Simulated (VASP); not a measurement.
Wanted: the native input for a VASP 6.6.1 run.

- Task: single point
- Functional: PBE
- Potentials or basis: VASP PAW PBE potentials, release 64 (Zn, Ga_d, O)
- Cutoff: 520 eV
- k mesh: 2 × 3 × 3
- Occupations: gaussian, width 0.15 eV
- Spin: no spin polarisation
- Dipole correction: no
- Further INCAR settings: ALGO = Normal; EDIFF = 1e-07; NBANDS = 43

The structure of Zn2Ga2O3 lies in POSCAR:

```
Zn2Ga2O3
1.0
    5.8718309761      0.0000000000      0.0000000000
    0.0000000000      3.6341983149      2.7822740014
    0.0000000000     -3.6341983149      2.7822740014
Zn Ga O
2 2 3
Direct
    0.0000000000      0.3057379484      0.6960790477
    0.0000000000      0.6960790477      0.3057379484
    0.2317647765      0.8993645592      0.8993645592
    0.7682352235      0.8993645592      0.8993645592
    0.2298504036      0.5641024247      0.5641024247
    0.7701495964      0.5641024247      0.5641024247
    0.5000000000      0.0569855062      0.0569855062
```

The cell was generated, and may not be a known phase.

One way to write it, as run:

INCAR

```
SYSTEM = Zn2Ga2O3
ALGO = Normal ; EDIFF = 1E-7
ENCUT = 520 ; GGA = PE
ISIF = 2 ; ISMEAR = 0
LASPH = .TRUE. ; LCHARG = .FALSE.
LREAL = .FALSE. ; LWAVE = .FALSE.
NBANDS = 43 ; NELM = 80
PREC = Accurate ; SIGMA = 0.15
```

KPOINTS

```
k-points
0
G
  2 3 3
  0 0 0
```

Potentials or basis: VASP PAW PBE potentials, release 64 (Zn, Ga_d, O).

Launch:

```bash
$ cat potpaw_PBE.64/Zn/POTCAR potpaw_PBE.64/Ga_d/POTCAR potpaw_PBE.64/O/POTCAR > POTCAR
$ mpirun -np 1 vasp_std > vasp.out
```

Results of the run:

| Property | Result |
| --- | --- |
| Pressure | 0.6 GPa |
| Largest force | 0.123 eV/Å |
| Band gap on the k mesh | zero (bands 34 and 35 overlap by 0.38 eV) |

Caveat: the k points lie up to 0.54 Å⁻¹ apart.

Wall time 31 s on 1 thread of Intel(R) Xeon(R) 6975P-C (Granite Rapids), on a shared host, peak memory 0.23 GiB.
